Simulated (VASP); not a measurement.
# RbTlS (P-6m2) in VASP: notebook

The runs below take RbTlS through relaxation of cell and atoms, with PBE.

Everything below comes from runs of VASP 6.6.1. Logs are shortened: lines on timing, memory, paths and dates and some standing lists are left out, and cuts for length are marked.

### Step 1. The cell of the first run

It takes space group P-6m2 (No. 187, hexagonal). The conventional cell has a = 4.958 Å, b = 4.958 Å, c = 4.786 Å, α = 90.00°, β = 90.00°, γ = 120.00°. Within 5.0 Å of Rb (site symmetry -6m2) lie 6 Tl at 3.73 Å and 6 S at 3.73 Å and 8 Rb at 4.79 to 4.96 Å. Tl (site symmetry -6m2) has 3 S at 2.86 Å and 6 Rb at 3.73 Å within 3.8 Å. S (site symmetry -6m2) has 3 Tl at 2.86 Å and 6 Rb at 3.73 Å within 3.8 Å.

The cell was generated, and may not be a known phase.

### Step 2. Relaxation of cell and atoms, PBE

File INCAR:

```
PREC = Accurate ; ENCUT = 500
EDIFF = 1E-7 ; ISMEAR = 0
SIGMA = 0.15 ; LREAL = False
LASPH = True ; NELM = 120
ALGO = Normal ; ISIF = 3
LWAVE = False ; LCHARG = False
GGA = PE ; IBRION = 2
NSW = 36 ; EDIFFG = -0.08
GGA_COMPAT = False ; NELMIN = 4
```

File KPOINTS:

```
Automatic mesh
0
Gamma
  3 3 3
```

File POSCAR:

```
RbTlS
1.0
    4.9576510200      0.0000000000      0.0000000000
   -2.4788255100      4.2934517300      0.0000000000
    0.0000000000      0.0000000000      4.7859163800
Rb Tl S
1 1 1
Direct
    0.3333333300      0.6666666700      0.5000000000
    0.0000000000      0.0000000000      0.0000000000
    0.6666666700      0.3333333300      0.0000000000
```

Potentials or basis: VASP PAW PBE potentials, release 64 (Rb_sv, Tl_d, S).

The run is started by

```console
> cat potpaw_PBE.64/Rb_sv/POTCAR potpaw_PBE.64/Tl_d/POTCAR potpaw_PBE.64/S/POTCAR > POTCAR
> mpirun -np 1 vasp_std > vasp.out
```

OUTCAR:

```text
PREC = Accurate
   ENCUT = 500
   EDIFF = 1E-7
   ISMEAR = 0
   LREAL = False
   LASPH = True
   NELM = 120
   ISIF = 3
   GGA = PE
   IBRION = 2
   NSW = 36
   EDIFFG = -0.08
   NELMIN = 4

 ion  position               nearest neighbor table
   1  0.333  0.667  0.500-   2 3.73   2 3.73   3 3.73   3 3.73   3 3.73   3 3.73   2 3.73   2 3.73
                             2 3.73   2 3.73   3 3.73   3 3.73
   2  0.000  0.000  0.000-   3 2.86   3 2.86   3 2.86   1 3.73   1 3.73   1 3.73   1 3.73   1 3.73
                             1 3.73
   3  0.667  0.333  0.000-   2 2.86   2 2.86   2 2.86   1 3.73   1 3.73   1 3.73   1 3.73   1 3.73
                             1 3.73

  LATTYP: Found a hexagonal cell.
 ALAT       =     4.9576510200
 C/A-ratio  =     0.9653596755

  Lattice vectors:

 A1 = (   4.9576510200,   0.0000000000,   0.0000000000)
 A2 = (  -2.4788255100,   4.2934517300,   0.0000000000)
 A3 = (   0.0000000000,   0.0000000000,   4.7859163800)

Analysis of symmetry for initial positions (statically):
=====================================================================
 Subroutine PRICEL returns:
 Original cell was already a primitive cell.

 Routine SETGRP: Setting up the symmetry group for a
 hexagonal supercell.

 Subroutine GETGRP returns: Found 12 space group operations
 (whereof 12 operations were pure point group operations)
 out of a pool of 24 trial point group operations.

The static configuration has the point symmetry D_3h.

Analysis of symmetry for dynamics (positions and initial velocities):
=====================================================================
 Subroutine PRICEL returns:
 Original cell was already a primitive cell.

 Routine SETGRP: Setting up the symmetry group for a
 hexagonal supercell.

 Subroutine GETGRP returns: Found 12 space group operations
 (whereof 12 operations were pure point group operations)
 out of a pool of 24 trial point group operations.

The dynamic configuration has the point symmetry D_3h.

 Subroutine INISYM returns: Found 12 space group operations
 (whereof 12 operations are pure point group operations),
 and found     1 'primitive' translations

----------------------------------------------------------------------------------------

                                     Primitive cell

  volume of cell :     101.8703

  direct lattice vectors                    reciprocal lattice vectors
     4.957651020  0.000000000  0.000000000     0.201708429  0.116456416  0.000000000
    -2.478825510  4.293451730  0.000000000     0.000000000  0.232912832  0.000000000
     0.000000000  0.000000000  4.785916380     0.000000000  0.000000000  0.208946400

  length of vectors
     4.957651020  4.957651023  4.785916380     0.232912832  0.232912832  0.208946400

  position of ions in fractional coordinates (direct lattice)
     0.333333330  0.666666670  0.500000000
     0.000000000  0.000000000  0.000000000
     0.666666670  0.333333330  0.000000000

  ion indices of the primitive-cell ions
   primitive index   ion index
                 1           1
                 2           2
                 3           3

----------------------------------------------------------------------------------------

 KPOINTS: Automatic mesh

Automatic generation of k-mesh.
 Grid dimensions read from file:
 generate k-points for:    3    3    3

 Generating k-lattice:

  Cartesian coordinates                     Fractional coordinates (reciprocal lattice)
     0.067236143  0.038818805  0.000000000     0.333333333  0.000000000  0.000000000
     0.000000000  0.077637611  0.000000000     0.000000000  0.333333333  0.000000000
     0.000000000  0.000000000  0.069648800     0.000000000  0.000000000  0.333333333

  Length of vectors
     0.077637611  0.077637611  0.069648800

  Shift w.r.t. Gamma in fractional coordinates (k-lattice)
     0.000000000  0.000000000  0.000000000

 Subroutine IBZKPT returns following result:
 ===========================================

 Found      6 irreducible k-points:

 Following reciprocal coordinates:
            Coordinates               Weight
  0.000000  0.000000  0.000000      1.000000
  0.333333  0.000000  0.000000      6.000000
  0.333333  0.333333  0.000000      2.000000
  0.000000  0.000000  0.333333      2.000000
  0.333333  0.000000  0.333333     12.000000
  0.333333  0.333333  0.333333      4.000000
   k-points           NKPTS =      6   k-points in BZ     NKDIM =      6   number of bands    NBANDS=     18
   number of dos      NEDOS =    301   number of ions     NIONS =      3
   total plane-waves  NPLWV =  46656
   dimension x,y,z NGX =    36 NGY =   36 NGZ =   36
   dimension x,y,z NGXF=    72 NGYF=   72 NGZF=   72
   ions per type =               1   1   1
   NGX,Y,Z   is equivalent  to a cutoff of  12.07, 12.07, 12.51 a.u.
   NGXF,Y,Z  is equivalent  to a cutoff of  24.14, 24.14, 25.01 a.u.
 SYSTEM =  unknown system
   PREC   = accura    normal or accurate (medium, high low for compatibility)
   ISTART =      0    job   : 0-new  1-cont  2-samecut
   ICHARG =      2    charge: 1-file 2-atom 10-const
   ISPIN  =      1    spin polarized calculation?
   LNONCOLLINEAR =      F non collinear calculations
   LSORBIT =      F    spin-orbit coupling
   LASPH  =      T    aspherical Exc in radial PAW
   ENCUT  =  500.0 eV  36.75 Ry    6.06 a.u.   9.04  9.04  8.73*2*pi/ulx,y,z
   NELM   =    120;   NELMIN=  4; NELMDL= -5     # of ELM steps
   EDIFF  = 0.1E-06   stopping-criterion for ELM
   LREAL  =      F    real-space projection
   EDIFFG = -.8E-01   stopping-criterion for IOM
   NSW    =     36    number of steps for IOM
   IBRION =      2    ionic relax: 0-MD 1-quasi-New 2-CG
   NFREE  =      1    steps in history (QN), initial steepest desc. (CG)
   ISIF   =      3    stress and relaxation
   ISYM   =      2    0-nonsym 1-usesym 2-fastsym
   POTIM  = 0.5000    time-step for ionic-motion
   TEBEG  =    0.0;   TEEND  =   0.0 temperature during run
   PSTRESS=    0.0 pullay stress
   NELECT =      28.0000    total number of electrons
   NUPDOWN=      -1.0000    fix difference up-down
   EMIN   =  10.00;   EMAX   =-10.00  energy-range for DOS
   EFERMI =   0.00;   METHOD = LEGACY
   ISMEAR =     0;   SIGMA  =   0.15  broadening in eV -4-tet -1-fermi 0-gaus
   EFERMI_NEDOS =   21; number of points for ismear=-14 and -15
   IALGO  =     38    algorithm
   IMIX   =      4    mixing-type and parameters
     AMIX     =   0.40;   BMIX     =  1.00
     AMIX_MAG =   1.60;   BMIX_MAG =  1.00
  volume/ion in A,a.u.               =      33.96       229.15
  Fermi-wavevector in a.u.,A,eV,Ry     =   1.064417  2.011456 15.415165  1.132983
  Thomas-Fermi vector in A             =   2.199934
   LORBIT       =      0    0 simple, 1 ext, 2 COOP (PROOUT), +10 PAW based schemes
   GGA     = PE    functional components
   LHFCALC =     F    Hartree Fock is set to
   AEXX    =    0.0000 exact exchange contribution
   IVDW    =     0    specifies the selected vdW correction
   LEPSILON=     F    determine dielectric tensor
   LRPA    =     F    only Hartree local field effects (RPA)
 conjugate gradient relaxation of ions
 non-spin polarized calculation
 Gauss-broadening in eV      SIGMA  =   0.15
  energy-cutoff  :      500.00
  volume of cell :      101.87
 maximum number of plane-waves:      2604
   NGX = 19   NGY = 19   NGZ = 17

--------------------------------------- Ionic step        1  -------------------------------------------

 number of electron      28.0000005 magnetization

 Free energy of the ion-electron system (eV)
  ---------------------------------------------------
  ext. energy  EPLUGINS =         0.00000000
  ---------------------------------------------------
  free energy    TOTEN  =        -8.85981403 eV

  energy without entropy =       -8.85854965  energy(sigma->0) =       -8.85918184

------------------------ aborting loop because EDIFF is reached ----------------------------------------

  FORCE on cell =-STRESS in cart. coord.  units (eV):
  Direction    XX          YY          ZZ          XY          YZ          ZX
  --------------------------------------------------------------------------------------
  -------------------------------------------------------------------------------------
  Total        1.5567045      1.5567046      0.1796512      0.0000000      0.0000000      0.0000000
  in kB       24.4832537     24.4832538      2.8254861      0.0000000      0.0000000      0.0000000
  external PRESSURE =      17.2639979 kB  Pullay stress =       0.0000000 kB

 VOLUME and BASIS-vectors are now :
 -----------------------------------------------------------------------------
  energy-cutoff  :      500.00
  volume of cell :      101.87
      direct lattice vectors                 reciprocal lattice vectors
     4.957651020  0.000000000  0.000000000     0.201708429  0.116456416  0.000000000
    -2.478825510  4.293451730  0.000000000     0.000000000  0.232912832  0.000000000
     0.000000000  0.000000000  4.785916380     0.000000000  0.000000000  0.208946400
[... 38 lines left out ...]
 POSITION                                       TOTAL-FORCE (eV/Angst)
 -----------------------------------------------------------------------------------
     -0.00000      2.93395      2.39987        -0.000000      0.000000      0.000000
      5.08176      0.00000      0.00000        -0.000000      0.000000      0.000000
      2.54088      1.46698      0.00000         0.000000     -0.000000      0.000000
 -----------------------------------------------------------------------------------
    total drift:                                0.000003     -0.000002     -0.000000

  FREE ENERGIE OF THE ION-ELECTRON SYSTEM (eV)
  ---------------------------------------------------
  free  energy   TOTEN  =        -8.9065076787 eV

  energy  without entropy=       -8.9060073089  energy(sigma->0) =       -8.90625749

--------------------------------------- Ionic step        3  -------------------------------------------

 number of electron      28.0000003 magnetization

 Free energy of the ion-electron system (eV)
  ---------------------------------------------------
  ext. energy  EPLUGINS =         0.00000000
  ---------------------------------------------------
  free energy    TOTEN  =        -8.90906328 eV

  energy without entropy =       -8.90869184  energy(sigma->0) =       -8.90887756

 E-fermi :   2.6654     XC(G=0):  -7.9464

 val. band max:        2.3497308749   @ k =   0.3333   0.3333   0.3333
 cond. band min:       2.9879296890   @ k =   0.3333   0.3333   0.3333
 fundamental gap:      0.6381988141
 Fermi energy:         2.6653886118

 k-point     1 :       0.0000    0.0000    0.0000
  band No.  band energies     occupation
      1     -25.2185      2.00000
      2      -9.5577      2.00000
      3      -9.3520      2.00000
      4      -9.3520      2.00000
      5      -9.2792      2.00000
      6      -8.9750      2.00000
[... 10 lines left out ...]
     17       5.1452      0.00000
     18       5.9094      0.00000
[... 125 lines left out ...]
 POSITION                                       TOTAL-FORCE (eV/Angst)
 -----------------------------------------------------------------------------------
     -0.00000      2.95765      2.40216         0.000000     -0.000000      0.000000
     -0.00000      0.00000      0.00000         0.000000      0.000000      0.000000
      2.56140      1.47882      0.00000        -0.000000     -0.000000      0.000000
 -----------------------------------------------------------------------------------
    total drift:                                0.000003     -0.000002     -0.000000

  FREE ENERGIE OF THE ION-ELECTRON SYSTEM (eV)
  ---------------------------------------------------
  free  energy   TOTEN  =        -8.9090632786 eV

  energy  without entropy=       -8.9086918433  energy(sigma->0) =       -8.90887756

 reached required accuracy - stopping structural energy minimisation
```

Run time: 58 s. Hardware: 1 thread of Intel Xeon (Emerald Rapids), shared host; peak memory 0.21 GiB.

What came out:

* Free energy: -8.9091 eV
* Relaxed volume: 36.40 Å³/atom
* Relaxed cell: a = 5.123 Å, b = 5.123 Å, c = 4.804 Å, α = 90.00°, β = 90.00°, γ = 120.00°
* Space group after relaxing (to 0.1 Å): P-6m2 (No. 187)
* Energy gained by relaxing: 16.4 meV/atom
* Ionic steps: 3
* Pressure after relaxing: 0.0 GPa
* Band gap on the k mesh: 0.64 eV

Step by step:
```csv
step,energy change (eV),largest force (eV/Å),pressure (GPa),volume (Å³)
1,0.0000,0.0000,1.73,101.87
2,-0.0467,0.0000,0.34,107.34
3,-0.0492,0.0000,-0.04,109.19
```

Final structure:
```
Rb Tl S
1.0
     5.12279    0.00000    0.00000
    -2.56140    4.43647    0.00000
     0.00000    0.00000    4.80431
Rb Tl S
1 1 1
Cartesian
  0.0000 2.9576 2.4022
  0.0000 0.0000 0.0000
  2.5614 1.4788 0.0000
```

Levels at points of the mesh, in eV from the valence-band top:
```csv
k point,band 12,band 13,band 14,band 15,band 16,band 17
"(0.00, 0.00, 0.00)",-1.89,-1.89,-1.48,2.66,2.80,2.80
```

Caveat: the k points lie up to 0.47 Å⁻¹ apart in the final cell; spin-orbit coupling is left out, which moves the levels of the heavy elements. A k mesh can miss the band edges.

### Step 3. Relaxation of cell and atoms, PBE

This run uses another cell than the first one, of 35.78 Å³/atom.

File INCAR:

```
  PREC = Accurate
  ENCUT = 500
  EDIFF = 1E-7
  ISMEAR = 0
  SIGMA = 0.15
  LREAL = False
  LASPH = True
  NELM = 120
  ALGO = Normal
  ISIF = 3
  LWAVE = False
  LCHARG = False
  GGA = PE
  IBRION = 2
  NSW = 36
  EDIFFG = -0.08
  GGA_COMPAT = False
  NELMIN = 4
```

KPOINTS is that of step 2.

File POSCAR:

```
RbTlS
1.0
    4.9527068200      0.0000000000      0.0000000000
   -2.4763534100      4.2891699300      0.0000000000
    0.0000000000      0.0000000000      5.0529697600
Rb Tl S
1 1 1
Direct
    0.0000000000      0.0000000000      0.0000000000
    0.6666666700      0.3333333300      0.5000000000
    0.3333333300      0.6666666700      0.5000000000
```

Potentials or basis: VASP PAW PBE potentials, release 64 (Rb_sv, Tl_d, S).

The run is started by

```console
> cat potpaw_PBE.64/Rb_sv/POTCAR potpaw_PBE.64/Tl_d/POTCAR potpaw_PBE.64/S/POTCAR > POTCAR
> mpirun -np 1 vasp_std > vasp.out
```

It took 80 s on 1 thread of Intel Xeon 8481C, shared host; peak memory 0.23 GiB.

Results (log left out):

| Quantity | Value |
| --- | --- |
| Free energy | -8.9102 eV |
| Relaxed volume | 36.45 Å³/atom |
| Relaxed cell | a = 5.122 Å, b = 5.122 Å, c = 4.812 Å, α = 90.00°, β = 90.00°, γ = 120.00° |
| Space group after relaxing (to 0.1 Å) | P-6m2 (No. 187) |
| Energy gained by relaxing | 21.0 meV/atom |
| Ionic steps | 6 |
| Pressure after relaxing | -0.1 GPa |
| Band gap on the k mesh | 0.64 eV |

The path:
```csv
step,energy change (eV),largest force (eV/Å),pressure (GPa),volume (Å³)
1,0.0000,0.0000,1.14,107.34
2,-0.0470,0.0000,0.11,111.31
3,-0.0529,0.0000,-0.38,113.51
4,-0.0529,0.0000,-0.34,113.36
5,-0.0574,0.0000,-0.27,112.19
6,-0.0631,0.0000,-0.05,109.36
```

Final structure:
```cif
data_structure
_symmetry_space_group_name_H-M 'P 1'
_symmetry_Int_Tables_number 1
_cell_length_a 5.1225
_cell_length_b 5.1225
_cell_length_c 4.8124
_cell_angle_alpha 90.000
_cell_angle_beta 90.000
_cell_angle_gamma 120.000
_cell_volume 109.36
loop_
_atom_site_label
_atom_site_type_symbol
_atom_site_fract_x
_atom_site_fract_y
_atom_site_fract_z
_atom_site_occupancy
Rb1 Rb 0.00000 0.00000 0.00000 1
Tl1 Tl 0.66667 0.33333 0.50000 1
S1 S 0.33333 0.66667 0.50000 1
```

Levels at points of the mesh, in eV from the valence-band top:
```tsv
k point	band 11	band 12	band 13	band 14	band 15	band 16	band 17	band 18
(0.00, 0.00, 0.00)	-5.06	-1.89	-1.89	-1.49	2.65	2.80	2.80	3.55
```

Caveat: the k points lie up to 0.47 Å⁻¹ apart in the final cell; spin-orbit coupling is left out, which moves the levels of the heavy elements.
